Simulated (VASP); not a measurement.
A run of VASP 6.6.1:

File INCAR:

```
PREC     = Accurate       # precision mode
ENCUT    = 520            # plane-wave cutoff, eV
EDIFF    = 1E-6           # SCF threshold, eV
ISMEAR   = -1             # smearing method
SIGMA    = 0.026          # smearing width, eV
LREAL    = Auto         
LASPH    = True           # aspherical terms in the spheres
NELM     = 100            # most SCF steps
ALGO     = Normal         # electronic algorithm
ISIF     = 2              # what is computed and relaxed
LWAVE    = False          # write WAVECAR
LCHARG   = True           # write CHGCAR
GGA      = PE             # functional
LELF     = True           # ELF
LVHAR    = True         
NBANDS   = 86             # bands
```

The input KPOINTS:

```
regular mesh
0
Gamma
  2 2 2
```

Contents of POSCAR:

```
GaSb
1.0
    0.0000000000      6.2636710000      6.2636710000
    6.2636710000      0.0000000000      6.2636710000
    6.2636710000      6.2636710000      0.0000000000
Ga Sb
8 8
Direct
   -0.0073717154      0.0212072122     -0.0131937006
   -0.0044392498      0.0091655516      0.5037309590
   -0.0030324869      0.5191379784     -0.0085525724
   -0.0035182244      0.5069472838      0.4960124821
    0.4979071378     -0.0018172251      0.0124459762
    0.5053231563     -0.0063485135      0.4929005690
    0.4940771953      0.5002957531      0.0123847501
    0.5045351999      0.4848111435      0.5056176322
    0.1341643742      0.1200945101      0.1227857434
    0.1283443048      0.1287186859      0.6196892366
    0.1237749396      0.6217511265      0.1248133084
    0.1205867933      0.6263221679      0.6269005827
    0.6157833002      0.1355511808      0.1315734814
    0.6231323452      0.1129958773      0.6297939339
    0.6233591292      0.6176401187      0.1331363828
    0.6277894385      0.6245459731      0.6213678049
```

Potentials or basis: VASP PAW PBE potentials, release 64 (Ga_d, Sb).

Run with:

```sh
$ cat potpaw_PBE.64/Ga_d/POTCAR potpaw_PBE.64/Sb/POTCAR > POTCAR
$ mpirun -np 1 vasp_std > vasp.out
```

Hardware: 1 thread of Intel(R) Xeon(R) 6975P-C (Granite Rapids), on a shared host.

Problem. How long does it take, and how much memory?

Solution. Wall time 8.2 min on 1 thread of Intel(R) Xeon(R) 6975P-C (Granite Rapids) (shared host), peak memory 0.77 GiB. Counts: scf iterations 16, k points 8.
